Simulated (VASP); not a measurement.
# AlFe3 (Pm-3m) in VASP: a series of runs

Runs on AlFe3. Level: PBEsol. Tasks: single point.

Program: VASP 6.6.1. These are calculated values, not measurements. Logs are shortened: lines on timing, memory, paths and dates and some standing lists are left out, and cuts for length are marked.

### 1 The cell of the first run

It takes space group Pm-3m (No. 221, cubic). The conventional cell has a = 3.639 Å, b = 3.639 Å, c = 3.639 Å, α = 90.00°, β = 90.00°, γ = 90.00°. Within 3.4 Å of Al (site symmetry m-3m) lie 12 Fe at 2.57 Å. Within 3.4 Å of Fe (site symmetry 4/mmm) lie 4 Al at 2.57 Å and 8 Fe at 2.57 Å.

### 2 Single point, PBEsol, collinear spin, ferromagnetic start

The input, INCAR:

```
PREC = Accurate ; ENCUT = 600
EDIFF = 1E-6 ; ISMEAR = -1
SIGMA = 0.1 ; LREAL = False
LASPH = True ; NELM = 200
ALGO = Normal ; ISIF = 2
LWAVE = False ; LCHARG = True
ISPIN = 2 ; MAGMOM = 0 2.4 2.4 2.4
LORBIT = 11 ; LMAXMIX = 4
GGA = PS ; LELF = True
LVHAR = True ; NBANDS = 26
GGA_COMPAT = False
```

The input, KPOINTS:

```
Automatic mesh
0
Gamma
  5 5 5
```

The input, POSCAR:

```
AlFe3
1.0
    3.6392910000      0.0000000000      0.0000000000
    0.0000000000      3.6392910000      0.0000000000
    0.0000000000      0.0000000000      3.6392910000
Al Fe
1 3
Direct
    0.0000000000      0.0000000000      0.0000000000
    0.0000000000      0.5000000000      0.5000000000
    0.5000000000      0.0000000000      0.5000000000
    0.5000000000      0.5000000000      0.0000000000
```

Potentials or basis: VASP PAW PBE potentials, release 64 (Al, Fe).

Run with:

```
$ cat potpaw_PBE.64/Al/POTCAR potpaw_PBE.64/Fe/POTCAR > POTCAR
$ mpirun -np 1 vasp_std > vasp.out
```

OUTCAR:

```text
PREC = Accurate
   ENCUT = 600
   EDIFF = 1E-6
   ISMEAR = -1
   LREAL = False
   LASPH = True
   NELM = 200
   ISIF = 2
   ISPIN = 2
   LORBIT = 11
   GGA = PS

 ion  position               nearest neighbor table
   1  0.000  0.000  0.000-   2 2.57   3 2.57   4 2.57   2 2.57   3 2.57   2 2.57   4 2.57   2 2.57
                             3 2.57   4 2.57   3 2.57   4 2.57
   2  0.000  0.500  0.500-   1 2.57   3 2.57   4 2.57   1 2.57   4 2.57   1 2.57   3 2.57   1 2.57
                             3 2.57   4 2.57   4 2.57   3 2.57
   3  0.500  0.000  0.500-   1 2.57   2 2.57   4 2.57   1 2.57   4 2.57   2 2.57   4 2.57   4 2.57
                             1 2.57   2 2.57   1 2.57   2 2.57
   4  0.500  0.500  0.000-   1 2.57   2 2.57   3 2.57   2 2.57   3 2.57   1 2.57   3 2.57   3 2.57
                             1 2.57   2 2.57   2 2.57   1 2.57

  LATTYP: Found a simple cubic cell.
 ALAT       =     3.6392910000

  Lattice vectors:

 A1 = (   3.6392910000,   0.0000000000,   0.0000000000)
 A2 = (   0.0000000000,   3.6392910000,   0.0000000000)
 A3 = (   0.0000000000,   0.0000000000,   3.6392910000)

Analysis of symmetry for initial positions (statically):
=====================================================================
 Subroutine PRICEL returns:
 Original cell was already a primitive cell.

 Routine SETGRP: Setting up the symmetry group for a
 simple cubic supercell.

 Subroutine GETGRP returns: Found 48 space group operations
 (whereof 48 operations were pure point group operations)
 out of a pool of 48 trial point group operations.

The static configuration has the point symmetry O_h .

Analysis of symmetry for dynamics (positions and initial velocities):
=====================================================================
 Subroutine PRICEL returns:
 Original cell was already a primitive cell.

 Routine SETGRP: Setting up the symmetry group for a
 simple cubic supercell.

 Subroutine GETGRP returns: Found 48 space group operations
 (whereof 48 operations were pure point group operations)
 out of a pool of 48 trial point group operations.

The dynamic configuration has the point symmetry O_h .

Analysis of structural, dynamic, and magnetic symmetry:
=====================================================================
 Subroutine PRICEL returns:
 Original cell was already a primitive cell.

 Routine SETGRP: Setting up the symmetry group for a
 simple cubic supercell.

 Subroutine GETGRP returns: Found 48 space group operations
 (whereof 48 operations were pure point group operations)
 out of a pool of 48 trial point group operations.

The overall configuration has the point symmetry O_h .

 Subroutine INISYM returns: Found 48 space group operations
 (whereof 48 operations are pure point group operations),
 and found     1 'primitive' translations

----------------------------------------------------------------------------------------

                                     Primitive cell

  volume of cell :      48.2004

  direct lattice vectors                    reciprocal lattice vectors
     3.639291000  0.000000000  0.000000000     0.274778796  0.000000000  0.000000000
     0.000000000  3.639291000  0.000000000     0.000000000  0.274778796  0.000000000
     0.000000000  0.000000000  3.639291000     0.000000000  0.000000000  0.274778796

  length of vectors
     3.639291000  3.639291000  3.639291000     0.274778796  0.274778796  0.274778796

  position of ions in fractional coordinates (direct lattice)
     0.000000000  0.000000000  0.000000000
     0.000000000  0.500000000  0.500000000
     0.500000000  0.000000000  0.500000000
     0.500000000  0.500000000  0.000000000

  ion indices of the primitive-cell ions
   primitive index   ion index
                 1           1
                 2           2
                 3           3
                 4           4

----------------------------------------------------------------------------------------

 KPOINTS: Automatic mesh

Automatic generation of k-mesh.
 Grid dimensions read from file:
 generate k-points for:    5    5    5

 Generating k-lattice:

  Cartesian coordinates                     Fractional coordinates (reciprocal lattice)
     0.054955759  0.000000000  0.000000000     0.200000000  0.000000000  0.000000000
     0.000000000  0.054955759  0.000000000     0.000000000  0.200000000  0.000000000
     0.000000000  0.000000000  0.054955759     0.000000000  0.000000000  0.200000000

  Length of vectors
     0.054955759  0.054955759  0.054955759

  Shift w.r.t. Gamma in fractional coordinates (k-lattice)
     0.000000000  0.000000000  0.000000000

 Subroutine IBZKPT returns following result:
 ===========================================

 Found     10 irreducible k-points:

 Following reciprocal coordinates:
            Coordinates               Weight
  0.000000  0.000000  0.000000      1.000000
  0.200000  0.000000  0.000000      6.000000
  0.400000  0.000000  0.000000      6.000000
  0.200000  0.200000  0.000000     12.000000
  0.400000  0.200000  0.000000     24.000000
  0.400000  0.400000  0.000000     12.000000
  0.200000  0.200000  0.200000      8.000000
  0.400000  0.200000  0.200000     24.000000
  0.400000  0.400000  0.200000     24.000000
  0.400000  0.400000  0.400000      8.000000
   k-points           NKPTS =     10   k-points in BZ     NKDIM =     10   number of bands    NBANDS=     26
   number of dos      NEDOS =    301   number of ions     NIONS =      4
   total plane-waves  NPLWV =  27000
   dimension x,y,z NGX =    30 NGY =   30 NGZ =   30
   dimension x,y,z NGXF=    60 NGYF=   60 NGZF=   60
   ions per type =               1   3
   NGX,Y,Z   is equivalent  to a cutoff of  13.70, 13.70, 13.70 a.u.
   NGXF,Y,Z  is equivalent  to a cutoff of  27.41, 27.41, 27.41 a.u.
 SYSTEM =  unknown system
   PREC   = accura    normal or accurate (medium, high low for compatibility)
   ISTART =      0    job   : 0-new  1-cont  2-samecut
   ICHARG =      2    charge: 1-file 2-atom 10-const
   ISPIN  =      2    spin polarized calculation?
   LNONCOLLINEAR =      F non collinear calculations
   LSORBIT =      F    spin-orbit coupling
   LASPH  =      T    aspherical Exc in radial PAW
   ENCUT  =  600.0 eV  44.10 Ry    6.64 a.u.   7.27  7.27  7.27*2*pi/ulx,y,z
   NELM   =    200;   NELMIN=  2; NELMDL= -5     # of ELM steps
   EDIFF  = 0.1E-05   stopping-criterion for ELM
   LREAL  =      F    real-space projection
   EDIFFG = 0.1E-04   stopping-criterion for IOM
   NSW    =      0    number of steps for IOM
   IBRION =     -1    ionic relax: 0-MD 1-quasi-New 2-CG
   NFREE  =      0    steps in history (QN), initial steepest desc. (CG)
   ISIF   =      2    stress and relaxation
   ISYM   =      2    0-nonsym 1-usesym 2-fastsym
   POTIM  = 0.5000    time-step for ionic-motion
   TEBEG  =    0.0;   TEEND  =   0.0 temperature during run
   PSTRESS=    0.0 pullay stress
   NELECT =      27.0000    total number of electrons
   NUPDOWN=      -1.0000    fix difference up-down
   EMIN   =  10.00;   EMAX   =-10.00  energy-range for DOS
   EFERMI =   0.00;   METHOD = LEGACY
   ISMEAR =    -1;   SIGMA  =   0.10  broadening in eV -4-tet -1-fermi 0-gaus
   EFERMI_NEDOS =   21; number of points for ismear=-14 and -15
   IALGO  =     38    algorithm
   IMIX   =      4    mixing-type and parameters
     AMIX     =   0.40;   BMIX     =  1.00
     AMIX_MAG =   1.60;   BMIX_MAG =  1.00
  volume/ion in A,a.u.               =      12.05        81.32
  Fermi-wavevector in a.u.,A,eV,Ry     =   1.349520  2.550223 24.778985  1.821204
  Thomas-Fermi vector in A             =   2.477100
   LORBIT       =     11    0 simple, 1 ext, 2 COOP (PROOUT), +10 PAW based schemes
   GGA     = PS    functional components
   LHFCALC =     F    Hartree Fock is set to
   AEXX    =    0.0000 exact exchange contribution
   IVDW    =     0    specifies the selected vdW correction
   LEPSILON=     F    determine dielectric tensor
   LRPA    =     F    only Hartree local field effects (RPA)
 spin polarized calculation
  energy-cutoff  :      600.00
  volume of cell :       48.20
 maximum number of plane-waves:      1611
 NGX is ok and might be reduce to    30

 number of electron      26.9999980 magnetization       6.7000252

 Free energy of the ion-electron system (eV)
  ---------------------------------------------------
  ext. energy  EPLUGINS =         0.00000000
  ---------------------------------------------------
  free energy    TOTEN  =       -31.57148929 eV

  energy without entropy =      -31.47518671  energy(sigma->0) =      -31.52333800

 E-fermi :   6.7267     XC(G=0): -12.5609

 val. band max:        6.7037223919   @ k =   0.2000   0.2000   0.0000
 cond. band min:       6.8104685278   @ k =   0.4000   0.4000   0.4000
 fundamental gap:      0.1067461359
 Fermi energy:         6.7267316420

 spin component 1

 k-point     1 :       0.0000    0.0000    0.0000
  band No.  band energies     occupation
      1      -3.0198      1.00000
      2       1.5820      1.00000
      3       2.5454      1.00000
      4       2.5454      1.00000
      5       2.9471      1.00000
      6       2.9471      1.00000
[... 269 lines left out ...]
     24      21.6554      0.00000
     25      21.6554      0.00000
 Fermi energy:         6.7267316420

 spin component 2

 k-point     1 :       0.0000    0.0000    0.0000
  band No.  band energies     occupation
      1      -2.8550      1.00000
      2       3.1905      1.00000
      3       3.9912      1.00000
      4       3.9912      1.00000
      5       4.5748      1.00000
      6       4.5749      1.00000
[... 269 lines left out ...]
     24      21.7135      0.00000
     25      21.7135      0.00000
 [bands above 25 left out]

------------------------ aborting loop because EDIFF is reached ----------------------------------------

  FORCE on cell =-STRESS in cart. coord.  units (eV):
  Direction    XX          YY          ZZ          XY          YZ          ZX
  --------------------------------------------------------------------------------------
  -------------------------------------------------------------------------------------
  Total       -1.8819507     -1.8819507     -1.8819507     -0.0000000     -0.0000000      0.0000000
  in kB      -62.5559271    -62.5559271    -62.5559271     -0.0000000     -0.0000000      0.0000000
  external PRESSURE =     -62.5559271 kB  Pullay stress =       0.0000000 kB

 VOLUME and BASIS-vectors are now :
 -----------------------------------------------------------------------------
  energy-cutoff  :      600.00
  volume of cell :       48.20
      direct lattice vectors                 reciprocal lattice vectors
     3.639291000  0.000000000  0.000000000     0.274778796  0.000000000  0.000000000
     0.000000000  3.639291000  0.000000000     0.000000000  0.274778796  0.000000000
     0.000000000  0.000000000  3.639291000     0.000000000  0.000000000  0.274778796

 POSITION                                       TOTAL-FORCE (eV/Angst)
 -----------------------------------------------------------------------------------
      0.00000      0.00000      0.00000         0.000000      0.000000      0.000000
      0.00000      1.81965      1.81965         0.000000      0.000000      0.000000
      1.81965      0.00000      1.81965         0.000000      0.000000      0.000000
      1.81965      1.81965      0.00000         0.000000      0.000000      0.000000
 -----------------------------------------------------------------------------------
    total drift:                                0.000000      0.000000     -0.000000

  FREE ENERGIE OF THE ION-ELECTRON SYSTEM (eV)
  ---------------------------------------------------
  free  energy   TOTEN  =       -31.5714892872 eV

  energy  without entropy=      -31.4751867142  energy(sigma->0) =      -31.52333800

 total charge

# of ion       s       p       d       tot
------------------------------------------
    1        0.413   0.425   0.000   0.838
    2        0.467   0.525   6.249   7.241
    3        0.467   0.525   6.249   7.241
    4        0.467   0.525   6.249   7.241
--------------------------------------------------
tot          1.815   1.999  18.747  22.562

 magnetization (x)

# of ion       s       p       d       tot
------------------------------------------
    1       -0.014  -0.061   0.000  -0.075
    2        0.000  -0.005   2.265   2.260
    3        0.000  -0.005   2.265   2.260
    4        0.000  -0.005   2.265   2.260
--------------------------------------------------
tot         -0.013  -0.077   6.795   6.705
```

Wall time 46 s (1 thread of Intel Xeon 8481C, shared host); peak memory 0.19 GiB.

Results:

```yaml
Free_energy: -31.5715 eV
Pressure: -6.3 GPa
Net_moment: 6.70 μB per cell
Site_moments: Al -0.07; Fe +2.26 μB
Valence_electrons_inside_the_program's_atomic_spheres: Al 0.84; Fe 7.24
```

Levels at points of the mesh, in eV from the Fermi level:
Spin up:
| k point | band 15 | band 16 | band 17 | band 18 | band 19 | band 20 |
| --- | --- | --- | --- | --- | --- | --- |
| (0.00, 0.00, 0.00) | -0.04 | -0.04 | 0.71 | 0.71 | 0.71 | 6.63 |
Spin down:
```
           k point  band 8  band 9  band 10  band 11  band 12  band 13
(0.00, 0.00, 0.00)    0.43    0.43     0.43     0.84     0.84     0.84
```

Caveat: the cell stands under tension; the PAW data sets were made with another functional, which shifts forces and pressure a little.

[end of part 1 of 2]
